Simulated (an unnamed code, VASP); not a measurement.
# One calculation of Ti, two programs

Contents of POSCAR:

```
Ti
1.0
   -1.7323498620      1.7323498620      1.4724973827
    1.7323498620     -1.7323498620      1.4724973827
    1.7323498620      1.7323498620     -1.4724973827
Ti
1
Direct
    0.0000000000      0.0000000000      0.0000000000
```

The input INCAR.step1:

```
PREC     = Accurate       # precision mode
ENCUT    = 520            # plane-wave cutoff, eV
ISMEAR   = 0              # smearing method
SIGMA    = 0.15           # smearing width, eV
LREAL    = F              # projectors in reciprocal space
LASPH    = T              # aspherical terms in the spheres
NELM     = 100            # most SCF steps
NBANDS   = 12             # bands
GGA      = PE             # functional
ALGO     = Normal         # electronic algorithm
EDIFF    = 1E-4           # SCF threshold, eV
LWAVE    = T              # write WAVECAR
LCHARG   = F              # write CHGCAR
```

Contents of INCAR.step2:

```
PREC     = Accurate       # precision mode
ENCUT    = 520            # plane-wave cutoff, eV
EDIFF    = 1E-7           # SCF threshold, eV
ISMEAR   = 0              # smearing method
SIGMA    = 0.15           # smearing width, eV
LREAL    = F              # projectors in reciprocal space
LASPH    = T              # aspherical terms in the spheres
NELM     = 100            # most SCF steps
ALGO     = Normal         # electronic algorithm
ISIF     = 2              # what is computed and relaxed
LWAVE    = F              # write WAVECAR
LCHARG   = F              # write CHGCAR
METAGGA  = R2SCAN         # meta-GGA
LMIXTAU  = T            
NBANDS   = 12             # bands
ISTART   = 1
```

The input KPOINTS:

```
regular mesh
0
Gamma
  22 22 22
```

Input for the unnamed code:

```yaml
crystal:
  lattice:
    - [-1.732349862, 1.732349862, 1.4724973827]
    - [1.732349862, -1.732349862, 1.4724973827]
    - [1.732349862, 1.732349862, -1.4724973827]
  atoms:
    - { symbol: Ti, position: [0.0, 0.0, 0.0] }
basis:
  ecutwfc: 500
kpoints:
  mp_grid: { grid: [22, 22, 22] }
hamiltonian:
  xc: r2scan
scf:
  occupations: { method: gaussian, width: 0.15 }
output:
  forces: true
  stress: true
  eigenvalues: true
```

Alike in both runs: task single point; functional r2SCAN; k mesh 22 × 22 × 22; occupations gaussian, width 0.15 eV; no spin polarisation.

```csv
,VASP,unnamed code
version,VASP 6.6.1,unnamed code
potentials or method,"VASP PAW PBE potentials, release 64 (Ti_sv)","scalar-relativistic, plane waves, PAW"
plane-wave cutoff (eV),520,500
valence electrons in the cell,12,12
```

```csv
,VASP,unnamed code,unnamed code less VASP
gap on the k mesh at the Fermi level (eV),none,none,-
pressure (GPa),-2.4,-2.8,-0.39
"traceless stress, the component that is largest in VASP (GPa)",2.01,1.99,-0.023
```

VASP's potentials were made for PBE, not for r2SCAN. A gap of «none» marks a metal or a gap that the smearing closes.

Time and hardware:

|  | unnamed code | VASP |
| --- | --- | --- |
| wall time | 39 s | not given |
| run on | 1 thread | 1 core |
| processor | Intel Xeon at 2.5 GHz (Skylake/Cascade Lake) | Intel Xeon 6975P-C (Granite Rapids) |
| launch command | `dft run input.yaml --threads 1 --pin off --max-ram 2560MiB --backend cpu --events-out ev --progress --plain --runs-dir out` | `mpirun -np 1 vasp_std > vasp.out` |

Each time is that of a single run on a host shared with other jobs, which can slow it. A time includes anything else that the run computed. The unnamed code was a development build.
